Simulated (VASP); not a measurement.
# Cs2Sc6Rh in VASP: single point with PBEsol

Aim: the single point of Cs2Sc6Rh with PBEsol.

Everything below comes from runs of VASP 6.6.1. Logs are shortened: lines on timing, memory, paths and dates and some standing lists are left out, and cuts for length are marked.

## (1) The cell of the first run

The typed cell holds 9 atoms: a = 7.984 Å, b = 7.984 Å, c = 3.970 Å, α = 90.00°, β = 90.00°, γ = 60.00°.

## (2) Single point, PBEsol

INCAR

```
SYSTEM = Cs2Sc6Rh
ALGO = Normal
EDIFF = 1E-7
ENCUT = 520
GGA = PS
ISIF = 2
ISMEAR = -1
LASPH = .True.
LCHARG = .False.
LREAL = .False.
LWAVE = .False.
NBANDS = 60
NELM = 80
PREC = Accurate
SIGMA = 0.0436
```

KPOINTS

```
k-points
0
Gamma
  5 5 9
  0 0 0
```

POSCAR

```
Cs2Sc6Rh
1.0
    3.9920223900      6.9143818400      0.0000000000
   -3.9920223900      6.9143818400      0.0000000000
    0.0000000000      0.0000000000      3.9701954800
Sc Rh Cs
6 1 2
Direct
    0.2420000000      0.7580000000      0.0000000000
    0.7580000000      0.0000000000      0.0000000000
    0.0000000000      0.2420000000      0.0000000000
    0.6068000000      0.3932000000      0.5000000000
    0.3932000000      0.0000000000      0.5000000000
    0.0000000000      0.6068000000      0.5000000000
    0.0000000000      0.0000000000      0.5000000000
    0.3333000000      0.3334000000      0.0000000000
    0.6667000000      0.6666000000      0.0000000000
```

Potentials or basis: VASP PAW PBE potentials, release 64 (Sc_sv, Rh_pv, Cs_sv).

On the command line:

```bash
$ cat potpaw_PBE.64/Sc_sv/POTCAR potpaw_PBE.64/Rh_pv/POTCAR potpaw_PBE.64/Cs_sv/POTCAR > POTCAR
$ mpirun -np 1 vasp_std > vasp.out
```

OUTCAR:

```text
SYSTEM = Cs2Sc6Rh
   EDIFF = 1E-7
   ENCUT = 520
   GGA = PS
   ISIF = 2
   ISMEAR = -1
   LASPH = .True.
   LREAL = .False.
   NELM = 80
   PREC = Accurate

 ion  position               nearest neighbor table
   1  0.242  0.758  0.000-   7 2.77   7 2.77   8 3.09   9 3.09   2 3.35   3 3.35   5 3.39   5 3.39
                             6 3.39   6 3.39
   2  0.758  0.000  0.000-   7 2.77   7 2.77   9 3.09   8 3.09   3 3.35   1 3.35   4 3.39   4 3.39
                             6 3.39   6 3.39
   3  0.000  0.242  0.000-   7 2.77   7 2.77   9 3.09   8 3.09   2 3.35   1 3.35   4 3.39   4 3.39
                             5 3.39   5 3.39
   4  0.607  0.393  0.500-   7 3.14   9 3.16   9 3.16   8 3.16   8 3.16   2 3.39   3 3.39   3 3.39
                             2 3.39
   5  0.393  0.000  0.500-   7 3.14   8 3.16   8 3.16   9 3.16   9 3.16   1 3.39   1 3.39   3 3.39
                             3 3.39
   6  0.000  0.607  0.500-   7 3.14   8 3.16   8 3.16   9 3.16   9 3.16   1 3.39   1 3.39   2 3.39
                             2 3.39
   7  0.000  0.000  0.500-   2 2.77   3 2.77   2 2.77   3 2.77   1 2.77   1 2.77   6 3.14   5 3.14
                             4 3.14
   8  0.333  0.333  0.000-   1 3.09   3 3.09   2 3.09   6 3.16   6 3.16   4 3.16   4 3.16   5 3.16
                             5 3.16
   9  0.667  0.667  0.000-   3 3.09   1 3.09   2 3.09   4 3.16   4 3.16   6 3.16   6 3.16   5 3.16
                             5 3.16

  LATTYP: Found a hexagonal cell.
 ALAT       =     7.9840415199
 C/A-ratio  =     0.4972663870

  Lattice vectors:

 A1 = (   3.9920223900,  -6.9143818400,   0.0000000000)
 A2 = (   3.9920223900,   6.9143818400,   0.0000000000)
 A3 = (   0.0000000000,   0.0000000000,   3.9701954800)

Analysis of symmetry for initial positions (statically):
=====================================================================
 Subroutine PRICEL returns:
 Original cell was already a primitive cell.

 Routine SETGRP: Setting up the symmetry group for a
 hexagonal supercell.

 Subroutine GETGRP returns: Found  4 space group operations
 (whereof  4 operations were pure point group operations)
 out of a pool of 24 trial point group operations.

The static configuration has the point symmetry C_2v.

Analysis of symmetry for dynamics (positions and initial velocities):
=====================================================================
 Subroutine PRICEL returns:
 Original cell was already a primitive cell.

[... 121 lines left out ...]
   EDIFF  = 0.1E-06   stopping-criterion for ELM
   LREAL  =      F    real-space projection
   EDIFFG = 0.1E-05   stopping-criterion for IOM
   NSW    =      0    number of steps for IOM
   IBRION =     -1    ionic relax: 0-MD 1-quasi-New 2-CG
   NFREE  =      0    steps in history (QN), initial steepest desc. (CG)
   ISIF   =      2    stress and relaxation
   ISYM   =      2    0-nonsym 1-usesym 2-fastsym
   POTIM  = 0.5000    time-step for ionic-motion
   TEBEG  =    0.0;   TEEND  =   0.0 temperature during run
   PSTRESS=    0.0 pullay stress
   NELECT =      99.0000    total number of electrons
   NUPDOWN=      -1.0000    fix difference up-down
   EMIN   =  10.00;   EMAX   =-10.00  energy-range for DOS
   EFERMI =   0.00;   METHOD = LEGACY
   ISMEAR =    -1;   SIGMA  =   0.04  broadening in eV -4-tet -1-fermi 0-gaus
   EFERMI_NEDOS =   21; number of points for ismear=-14 and -15
   IALGO  =     38    algorithm
   IMIX   =      4    mixing-type and parameters
     AMIX     =   0.40;   BMIX     =  1.00
     AMIX_MAG =   1.60;   BMIX_MAG =  1.00
  volume/ion in A,a.u.               =      24.35       164.34
  Fermi-wavevector in a.u.,A,eV,Ry     =   1.256099  2.373683 21.467060  1.577784
  Thomas-Fermi vector in A             =   2.389823
   LORBIT       =      0    0 simple, 1 ext, 2 COOP (PROOUT), +10 PAW based schemes
   GGA     = PS    functional components
   LHFCALC =     F    Hartree Fock is set to
   AEXX    =    0.0000 exact exchange contribution
   IVDW    =     0    specifies the selected vdW correction
   LEPSILON=     F    determine dielectric tensor
   LRPA    =     F    only Hartree local field effects (RPA)
 non-spin polarized calculation
  energy-cutoff  :      520.00
  volume of cell :      219.17
 maximum number of plane-waves:      5938
   NGX = 29   NGY = 29   NGZ = 15

 number of electron      98.9999996 magnetization

 Free energy of the ion-electron system (eV)
  ---------------------------------------------------
  ext. energy  EPLUGINS =         0.00000000
  ---------------------------------------------------
  free energy    TOTEN  =       -45.37089381 eV

  energy without entropy =      -45.29325399  energy(sigma->0) =      -45.33207390

 E-fermi :   4.8208     XC(G=0): -10.4348

 val. band max:        4.8125148010   @ k =   0.4000   0.2000   0.1111
 cond. band min:       4.8341730118   @ k =  -0.2000   0.4000   0.2222
 fundamental gap:      0.0216582108
 Fermi energy:         4.8207984059

 k-point     1 :       0.0000    0.0000    0.0000
  band No.  band energies     occupation
      1     -44.8709      2.00000
      2     -44.8690      2.00000
      3     -44.8688      2.00000
      4     -44.6161      2.00000
      5     -44.6078      2.00000
      6     -44.6076      2.00000
[... 1501 lines left out ...]
     59       6.1236      0.00000
     60       6.2690      0.00000

 [... further k-points ...]
[... 5 lines left out ...]
  --------------------------------------------------------------------------------------
  -------------------------------------------------------------------------------------
  Total        0.6286173      0.6287788     -6.4210881      0.0001405      0.0000000      0.0000000
  in kB        4.5952450      4.5964258    -46.9386936      0.0010270      0.0000000      0.0000000
  external PRESSURE =     -12.5823409 kB  Pullay stress =       0.0000000 kB

 VOLUME and BASIS-vectors are now :
 -----------------------------------------------------------------------------
  energy-cutoff  :      520.00
  volume of cell :      219.17
      direct lattice vectors                 reciprocal lattice vectors
     3.992022390  6.914381840  0.000000000     0.125249799  0.072313044  0.000000000
    -3.992022390  6.914381840  0.000000000    -0.125249799  0.072313044  0.000000000
     0.000000000  0.000000000  3.970195480     0.000000000  0.000000000  0.251876767

 POSITION                                       TOTAL-FORCE (eV/Angst)
 -----------------------------------------------------------------------------------
     -2.05988      6.91438      0.00000        -0.910412      0.000561      0.000000
      3.02595      5.24110      0.00000         0.454756      0.787661      0.000000
     -0.96607      1.67328      0.00000         0.455691     -0.788159      0.000000
      0.85270      6.91438      1.98510         0.524614     -0.000270      0.000000
      1.56966      2.71873      1.98510        -0.262086     -0.453945      0.000000
     -2.42236      4.19565      1.98510        -0.262541      0.454194      0.000000
      0.00000      0.00000      1.98510         0.000022      0.000039      0.000000
     -0.00040      4.60982      0.00000         0.001550     -0.000948      0.000000
      0.00040      9.21895      0.00000        -0.001596      0.000868      0.000000
 -----------------------------------------------------------------------------------
    total drift:                               -0.000071     -0.000119      0.000000

  FREE ENERGIE OF THE ION-ELECTRON SYSTEM (eV)
  ---------------------------------------------------
  free  energy   TOTEN  =       -45.3708938094 eV

  energy  without entropy=      -45.2932539908  energy(sigma->0) =      -45.33207390
```

OSZICAR:

```text
N       E                     dE             d eps       ncg     rms          rms(c)
DAV:   1     0.200941444562E+04    0.20094E+04   -0.44008E+04  5520   0.170E+03
DAV:   2     0.187828789855E+03   -0.18216E+04   -0.18000E+04  7392   0.752E+02
DAV:   3    -0.315762962089E+02   -0.21941E+03   -0.21143E+03  8980   0.315E+02
DAV:   4    -0.508464180369E+02   -0.19270E+02   -0.18582E+02  8952   0.791E+01
[... 10 lines left out ...]
DAV:  15    -0.453708968643E+02    0.34795E-06   -0.33824E-05  8184   0.415E-02    0.109E-02
DAV:  16    -0.453708945962E+02    0.22681E-05   -0.75280E-06  7912   0.224E-02    0.561E-03
DAV:  17    -0.453708941421E+02    0.45405E-06   -0.46863E-06  7928   0.950E-03    0.156E-03
DAV:  18    -0.453708938632E+02    0.27893E-06   -0.38090E-07  5688   0.491E-03    0.546E-04
DAV:  19    -0.453708938094E+02    0.53844E-07   -0.31464E-08  4224   0.217E-03
   1 F= -.45370894E+02 E0= -.45332074E+02  d E =-.776398E-01
```

It took 11 min on 1 thread of Intel Xeon (Emerald Rapids), shared host; peak memory 0.65 GiB.

Results:

```yaml
Free_energy: -45.3709 eV
Pressure: -1.3 GPa
Largest_force: 0.910 eV/Å
Band_gap_on_the_k_mesh: zero (an odd number of electrons rules out a gap without spin polarisation)
```

Forces in eV/Å, atoms in the order of the input:
```
Sc  -0.910  0.001  0.000
Sc   0.455  0.788  0.000
Sc   0.456 -0.788  0.000
Sc   0.525  0.000  0.000
Sc  -0.262 -0.454  0.000
Sc  -0.263  0.454  0.000
Rh   0.000  0.000  0.000
Cs   0.002 -0.001  0.000
Cs  -0.002  0.001  0.000
```

Levels at points of the mesh, in eV from the Fermi level:
```tsv
k point	band 47	band 48	band 49	band 50	band 51	band 52
(0.00, 0.00, 0.00)	-0.72	0.04	0.35	0.35	0.58	0.74
```

Caveat: the stress differs along the axes, from -5 to 0 GPa; the PAW data sets were made with another functional, which shifts forces and pressure a little; spin-orbit coupling is left out, which moves the levels of the heavy elements.

The gap in the log of VASP goes by the Fermi energy; the results here count the filled bands.